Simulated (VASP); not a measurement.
# Mg9O8 (a cell with a defect) in VASP: notebook

Mg9O8 (a cell with a defect) is run at these levels: PBE+D3(BJ); tasks: single point.

Everything below comes from runs of VASP 6.6.1. Logs are shortened: lines on timing, memory, paths and dates and some standing lists are left out, and cuts for length are marked.

## Step 1: The cell of the first run

The cell holds a defect, 17 atoms: a = 5.538 Å, b = 5.538 Å, c = 5.538 Å, α = 60.00°, β = 60.00°, γ = 60.00°.

## Step 2: Single point, PBE+D3(BJ)

Input file INCAR:

```
ALGO = Normal ; EDIFF = 1E-7
ENCUT = 520 ; GGA = PE
ISIF = 2 ; ISMEAR = -1
IVDW = 12 ; LASPH = True
LCHARG = False ; LREAL = Auto
LWAVE = False ; NBANDS = 47
NELM = 80 ; PREC = Accurate
SIGMA = 0.02
```

Input file KPOINTS:

```
k-points
0
Gamma
  2 2 2
```

Input file POSCAR:

```
Mg9O8
1.0
    0.0000000000      3.9160000000      3.9160000000
    3.9160000000      0.0000000000      3.9160000000
    3.9160000000      3.9160000000      0.0000000000
Mg O
9 8
Direct
   -0.0212972421      0.1555669050     -0.0712717058
   -0.0224208376     -0.0123850868      0.5299540347
   -0.0236338100      0.4901302349     -0.0002681307
    0.0046092952      0.4824182840      0.5124489275
    0.4794050051     -0.0393386108      0.0710546476
    0.5276174668      0.0001404494      0.4817288049
    0.5116700715      0.5005617978     -0.0210163432
    0.5222165475      0.4781920327      0.5159856997
    0.0910240041      0.7308350358      0.0616317671
    0.2476634321      0.2545582227      0.2628064351
    0.3080822268      0.2066266599      0.7532558733
    0.2567926456      0.6957354443      0.3075587334
    0.2848442288      0.7182456588      0.7151046987
    0.7639811032      0.2397216547      0.2686287028
    0.7046603677      0.2357379980      0.7688074566
    0.7593590398      0.6941394280      0.2375510725
    0.7421731359      0.7493488253      0.7279494382
```

Potentials or basis: VASP PAW PBE potentials, release 64 (Mg, O).

Run with:

```sh
$ cat potpaw_PBE.64/Mg/POTCAR potpaw_PBE.64/O/POTCAR > POTCAR
$ mpirun -np 1 vasp_std > vasp.out
```

OUTCAR:

```text
EDIFF = 1E-7
   ENCUT = 520
   GGA = PE
   ISIF = 2
   ISMEAR = -1
   IVDW = 12
   LASPH = True
   LREAL = Auto
   NELM = 80
   PREC = Accurate
 IVDW          = 12

 ion  position               nearest neighbor table
   1  0.979  0.156  0.929-  11 1.68  14 1.81  15 1.89   9 1.93   3 2.07   4 2.09   7 2.30  13 2.63
                            12 2.69  17 2.69  16 2.75   2 2.80   5 2.80   6 2.85   6 2.87   2 2.97
   2  0.978  0.988  0.530-  14 1.87  17 1.87  15 1.91  13 1.96  12 2.03  10 2.10   6 2.60   8 2.62
                             5 2.67   3 2.68   4 2.77   4 2.77   1 2.80   9 2.80   3 2.86   5 2.88
   3  0.976  0.490  1.000-  16 1.73  14 1.83   9 1.95  17 1.98   1 2.07  10 2.10  11 2.11  13 2.11
                             7 2.60   4 2.64   2 2.68   8 2.70   5 2.70   2 2.86   8 2.86   5 2.88
   4  0.005  0.482  0.512-  12 1.83  10 1.87  17 1.90  16 2.06   1 2.09   9 2.09  11 2.14  15 2.15
                             3 2.64   7 2.66   8 2.67   6 2.76   2 2.77   2 2.77   6 2.79   8 2.86
   5  0.479  0.961  0.071-  16 1.79  12 1.91  10 1.92  11 1.96  15 1.99  17 2.20   6 2.54   8 2.58
                             2 2.67   3 2.70   7 2.75   1 2.80   7 2.85   3 2.88   2 2.88   9 2.95
   6  0.528  0.000  0.482-  17 1.81  14 1.87  11 1.88  10 1.96  13 2.06  16 2.17   5 2.54   2 2.60
                             8 2.73   4 2.76   7 2.76   7 2.78   4 2.79   8 2.82   1 2.85   1 2.87
   7  0.512  0.501  0.979-  17 1.88  15 1.88  13 1.93   9 1.95  10 2.00  12 2.08  14 2.13   1 2.30
                             8 2.60   3 2.60   4 2.66   5 2.75   6 2.76   6 2.78   5 2.85   4 2.88
   8  0.522  0.478  0.516-  15 1.72  13 1.73  16 1.80  12 1.87  14 1.90  11 1.91   5 2.58   7 2.60
                             2 2.62   4 2.67   3 2.70   6 2.73   6 2.82   3 2.86   4 2.86   2 2.92
   9  0.091  0.731  0.062-  16 1.66  13 1.68  12 1.88   1 1.93   7 1.95   3 1.95   4 2.09  10 2.17
                             2 2.80   5 2.95   6 2.99   5 3.03   6 3.07   2 3.21   8 3.23   8 3.34
  10  0.248  0.255  0.263-   4 1.87   5 1.92   6 1.96   7 2.00   3 2.10   2 2.10   9 2.17
  11  0.308  0.207  0.753-   1 1.68   6 1.88   8 1.91   5 1.96   3 2.11   4 2.14
  12  0.257  0.696  0.308-   4 1.83   8 1.87   9 1.88   5 1.91   2 2.03   7 2.08   1 2.69
  13  0.285  0.718  0.715-   9 1.68   8 1.73   7 1.93   2 1.96   6 2.06   3 2.11   1 2.63
  14  0.764  0.240  0.269-   1 1.81   3 1.83   2 1.87   6 1.87   8 1.90   7 2.13
  15  0.705  0.236  0.769-   8 1.72   7 1.88   1 1.89   2 1.91   5 1.99   4 2.15
  16  0.759  0.694  0.238-   9 1.66   3 1.73   5 1.79   8 1.80   4 2.06   6 2.17   1 2.75
  17  0.742  0.749  0.728-   6 1.81   2 1.87   7 1.88   4 1.90   3 1.98   5 2.20   1 2.69

  LATTYP: Found a face centered cubic cell.
 ALAT       =     7.8320000000

  Lattice vectors:

 A1 = (   0.0000000000,   3.9160000000,   3.9160000000)
 A2 = (   3.9160000000,   0.0000000000,   3.9160000000)
 A3 = (   3.9160000000,   3.9160000000,   0.0000000000)

Analysis of symmetry for initial positions (statically):
=====================================================================
 Subroutine PRICEL returns:
 Original cell was already a primitive cell.

 Routine SETGRP: Setting up the symmetry group for a
 face centered cubic supercell.

 Subroutine GETGRP returns: Found  1 space group operations
 (whereof  1 operations were pure point group operations)
 out of a pool of 48 trial point group operations.

The static configuration has the point symmetry C_1 .

Analysis of symmetry for dynamics (positions and initial velocities):
=====================================================================
 Subroutine PRICEL returns:
 Original cell was already a primitive cell.

 Routine SETGRP: Setting up the symmetry group for a
 face centered cubic supercell.

 Subroutine GETGRP returns: Found  1 space group operations
 (whereof  1 operations were pure point group operations)
 out of a pool of 48 trial point group operations.

The dynamic configuration has the point symmetry C_1 .

 Subroutine INISYM returns: Found  1 space group operations
 (whereof  1 operations are pure point group operations),
 and found     1 'primitive' translations

----------------------------------------------------------------------------------------

                                     Primitive cell

  volume of cell :     120.1042

  direct lattice vectors                    reciprocal lattice vectors
     0.000000000  3.916000000  3.916000000    -0.127681307  0.127681307  0.127681307
     3.916000000  0.000000000  3.916000000     0.127681307 -0.127681307  0.127681307
     3.916000000  3.916000000  0.000000000     0.127681307  0.127681307 -0.127681307

  length of vectors
     5.538060310  5.538060310  5.538060310     0.221150512  0.221150512  0.221150512

[... 50 lines left out ...]
    -0.063840654  0.063840654  0.063840654     0.500000000  0.000000000  0.000000000
     0.063840654 -0.063840654  0.063840654     0.000000000  0.500000000  0.000000000
     0.063840654  0.063840654 -0.063840654     0.000000000  0.000000000  0.500000000

  Length of vectors
     0.110575256  0.110575256  0.110575256

  Shift w.r.t. Gamma in fractional coordinates (k-lattice)
     0.000000000  0.000000000  0.000000000

 Subroutine IBZKPT returns following result:
 ===========================================

 Found      8 irreducible k-points:

 Following reciprocal coordinates:
            Coordinates               Weight
  0.000000  0.000000  0.000000      1.000000
  0.500000  0.000000  0.000000      1.000000
  0.000000  0.500000  0.000000      1.000000
  0.000000  0.000000  0.500000      1.000000
  0.500000  0.500000  0.500000      1.000000
  0.500000  0.500000  0.000000      1.000000
  0.000000  0.500000  0.500000      1.000000
  0.500000  0.000000  0.500000      1.000000
   k-points           NKPTS =      8   k-points in BZ     NKDIM =      8   number of bands    NBANDS=     47
   number of dos      NEDOS =    301   number of ions     NIONS =     17
   total plane-waves  NPLWV =  74088
   dimension x,y,z NGX =    42 NGY =   42 NGZ =   42
   dimension x,y,z NGXF=    84 NGYF=   84 NGZF=   84
   ions per type =               9   8
   NGX,Y,Z   is equivalent  to a cutoff of  12.61, 12.61, 12.61 a.u.
   NGXF,Y,Z  is equivalent  to a cutoff of  25.22, 25.22, 25.22 a.u.
 SYSTEM =  unknown system
   PREC   = accura    normal or accurate (medium, high low for compatibility)
   ISTART =      0    job   : 0-new  1-cont  2-samecut
   ICHARG =      2    charge: 1-file 2-atom 10-const
   ISPIN  =      1    spin polarized calculation?
   LNONCOLLINEAR =      F non collinear calculations
   LSORBIT =      F    spin-orbit coupling
   LASPH  =      T    aspherical Exc in radial PAW
   ENCUT  =  520.0 eV  38.22 Ry    6.18 a.u.  10.30 10.30 10.30*2*pi/ulx,y,z
   NELM   =     80;   NELMIN=  2; NELMDL= -5     # of ELM steps
   EDIFF  = 0.1E-06   stopping-criterion for ELM
   LREAL  =      T    real-space projection
   EDIFFG = 0.1E-05   stopping-criterion for IOM
   NSW    =      0    number of steps for IOM
   IBRION =     -1    ionic relax: 0-MD 1-quasi-New 2-CG
   NFREE  =      0    steps in history (QN), initial steepest desc. (CG)
   ISIF   =      2    stress and relaxation
   ISYM   =      2    0-nonsym 1-usesym 2-fastsym
   POTIM  = 0.5000    time-step for ionic-motion
   TEBEG  =    0.0;   TEEND  =   0.0 temperature during run
   PSTRESS=    0.0 pullay stress
   NELECT =      66.0000    total number of electrons
   NUPDOWN=      -1.0000    fix difference up-down
   EMIN   =  10.00;   EMAX   =-10.00  energy-range for DOS
   EFERMI =   0.00;   METHOD = LEGACY
   ISMEAR =    -1;   SIGMA  =   0.02  broadening in eV -4-tet -1-fermi 0-gaus
   EFERMI_NEDOS =   21; number of points for ismear=-14 and -15
   IALGO  =     38    algorithm
   IMIX   =      4    mixing-type and parameters
     AMIX     =   0.40;   BMIX     =  1.00
     AMIX_MAG =   1.60;   BMIX_MAG =  1.00
  volume/ion in A,a.u.               =       7.06        47.68
  Fermi-wavevector in a.u.,A,eV,Ry     =   1.340922  2.533975 24.464246  1.798071
  Thomas-Fermi vector in A             =   2.469196
   LORBIT       =      0    0 simple, 1 ext, 2 COOP (PROOUT), +10 PAW based schemes
   GGA     = PE    functional components
   LHFCALC =     F    Hartree Fock is set to
   AEXX    =    0.0000 exact exchange contribution
   IVDW    =    12    specifies the selected vdW correction
   LEPSILON=     F    determine dielectric tensor
   LRPA    =     F    only Hartree local field effects (RPA)
 non-spin polarized calculation
  energy-cutoff  :      520.00
  volume of cell :      120.10
 maximum number of plane-waves:      3287
 NGX is ok and might be reduce to    42

 number of electron      66.0000002 magnetization

 Free energy of the ion-electron system (eV)
  ---------------------------------------------------
  ext. energy  EPLUGINS =         0.00000000
  ---------------------------------------------------
  free energy    TOTEN  =       -64.23006356 eV

  energy without entropy =      -64.21963102  energy(sigma->0) =      -64.22484729

 E-fermi :  13.3421     XC(G=0): -12.5263

 val. band max:       13.3311039492   @ k =   0.5000   0.0000   0.5000
 cond. band min:      13.5960752871   @ k =   0.0000   0.0000   0.5000
 fundamental gap:      0.2649713378
 Fermi energy:        13.3420728932

 k-point     1 :       0.0000    0.0000    0.0000
  band No.  band energies     occupation
      1     -13.1559      2.00000
      2     -11.5526      2.00000
      3     -11.3377      2.00000
      4     -11.1108      2.00000
      5     -10.8264      2.00000
      6     -10.7648      2.00000
[... 373 lines left out ...]
     44      18.4971      0.00000
     45      18.6102      0.00000
 [bands above 45 left out]

------------------------ aborting loop because EDIFF is reached ----------------------------------------

 Edisp (eV)   -7.08992

 E8    (eV) :    -2.8200

  FORCE on cell =-STRESS in cart. coord.  units (eV):
  Direction    XX          YY          ZZ          XY          YZ          ZX
  --------------------------------------------------------------------------------------
  -------------------------------------------------------------------------------------
  Total      95.87446    89.67667    95.86316    -5.05269     0.68295     4.18658
  in kB    1278.95564  1196.27769  1278.80488   -67.40244     9.11048    55.84859
  external pressure =     1251.35 kB  Pullay stress =        0.00 kB

 VOLUME and BASIS-vectors are now :
 -----------------------------------------------------------------------------
  energy-cutoff  :      520.00
  volume of cell :      120.10
      direct lattice vectors                 reciprocal lattice vectors
     0.000000000  3.916000000  3.916000000    -0.127681307  0.127681307  0.127681307
     3.916000000  0.000000000  3.916000000     0.127681307 -0.127681307  0.127681307
     3.916000000  3.916000000  0.000000000     0.127681307  0.127681307 -0.127681307

 POSITION                                       TOTAL-FORCE (eV/Angst)
 -----------------------------------------------------------------------------------
      4.24610      7.46950      4.44180         0.438770     -1.087915     -3.530418
      5.94280      5.90350      7.69570        -0.655131      0.908453      1.206574
      5.83430      7.73840      5.74280        -4.305866     -0.344816      0.730884
      3.89590      2.02480      1.90720         0.523886      0.070790     -0.846004
      4.04020      2.15560      5.63930        -1.222926     -3.376626      1.443677
      1.88700      3.95260      2.06670        -0.132303     -1.146615     -1.190649
[... 9 lines left out ...]
      3.64850      3.90390      5.69190         4.879615      0.788000     -2.856943
      5.78510      5.75700      5.84080         0.772659      2.568415     -0.698751
 -----------------------------------------------------------------------------------
    total drift:                                0.005932     -0.014730      0.008537

  FREE ENERGIE OF THE ION-ELECTRON SYSTEM (eV)
  ---------------------------------------------------
  free  energy   TOTEN  =       -71.3199878064 eV

  energy  without entropy=      -71.3095552613  energy(sigma->0) =      -71.31477153
```

It took 4.2 min on 1 thread of Intel Xeon 8259CL, shared host; peak memory 0.27 GiB.

Results:

```
Free energy                : -71.3200 eV
Pressure                   : 125.1 GPa
Largest force              : 5.709 eV/Å
Band gap on the k mesh     : zero (bands 33 and 34 overlap by 0.02 eV)
Dispersion energy per atom : -0.417 eV
```

Forces in eV/Å, atoms in the order of the input:
```
Mg   0.439 -1.088 -3.530
Mg  -0.655  0.908  1.207
Mg  -4.306 -0.345  0.731
Mg   0.524  0.071 -0.846
Mg  -1.223 -3.377  1.444
Mg  -0.132 -1.147 -1.191
Mg  -0.843  3.198  0.378
Mg  -2.824 -2.519 -2.448
Mg   2.887  2.465  2.123
O   -0.575 -1.039  0.070
O    1.133 -0.370  2.568
O   -1.058 -0.843  1.312
O    0.118 -1.088  0.853
O    0.752 -1.480 -0.519
O    0.112  3.295  1.405
O    4.880  0.788 -2.857
O    0.773  2.568 -0.699
```

Caveat: the k points lie up to 0.69 Å⁻¹ apart.

(Part 1 of 2 ends here.)

The gap in the log of VASP goes by the Fermi energy; the results here count the filled bands.